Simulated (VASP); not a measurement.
HfZrTe2Se2: single point with PBE+D3(BJ)

HfZrTe2Se2, a slab with vacuum:

```
Zr Se Hf Te
1.0
     3.81008    0.00000    0.00000
    -1.90504    3.29962    0.00000
     0.00000    0.00000   24.39673
Zr Se Hf Te
1 2 1 2
Direct
  0.00000 0.00000 0.24869
  0.33333 0.66667 0.31290
  0.66667 0.33333 0.18445
  0.33333 0.16667 0.52827
  0.66667 0.83333 0.60516
  0.66667 0.83333 0.45194
```

This cell differs from its parent crystal: layers slid over each other, then relaxed in part.

| Quantity | Value |
| --- | --- |
| Program | VASP 6.6.1 |
| Task | single point |
| Functional | PBE |
| Dispersion | D3(BJ) |
| Potentials or basis | VASP PAW PBE potentials, release 64 (Zr_sv, Se, Hf_pv, Te) |
| Cutoff | 400 eV |
| k mesh | 9 × 9 × 1 |
| Occupations | gaussian, width 0.05 eV |
| Spin | no spin polarisation |
| Dipole correction | yes |
| Further INCAR settings | ALGO = Normal; EDIFF = 1e-06; NBANDS = 32; NELMDL = -8 |

The largest force is 0.060 eV/Å, the band gap on the k mesh is 0.07 eV (least direct gap 0.49 eV) and the dispersion energy per atom is -0.341 eV.

Forces in eV/Å, atoms in the order of the input:
```
Zr  -0.006 -0.004  0.001
Se  -0.034 -0.019  0.017
Se  -0.012 -0.007 -0.017
Hf   0.014  0.008  0.000
Te  -0.012 -0.007 -0.018
Te   0.050  0.029  0.018
```

Levels at points of the mesh, in eV from the valence-band top:
```csv
k point,band 19,band 20,band 21,band 22,band 23,band 24,band 25,band 26,band 27,band 28
"(0.00, 0.00, 0.00)",-0.70,-0.35,-0.35,0.00,0.00,0.82,0.82,1.17,1.61,3.36
```

Run time: 11 min on 1 thread of Intel Xeon 8259CL, on a shared host, peak memory 0.48 GiB.

Caveat: the cell differs from its parent crystal (layers slid over each other, then relaxed in part); semilocal functionals underestimate gaps, and a narrow one can read as zero; spin-orbit coupling is left out, which moves the levels of the heavy elements.
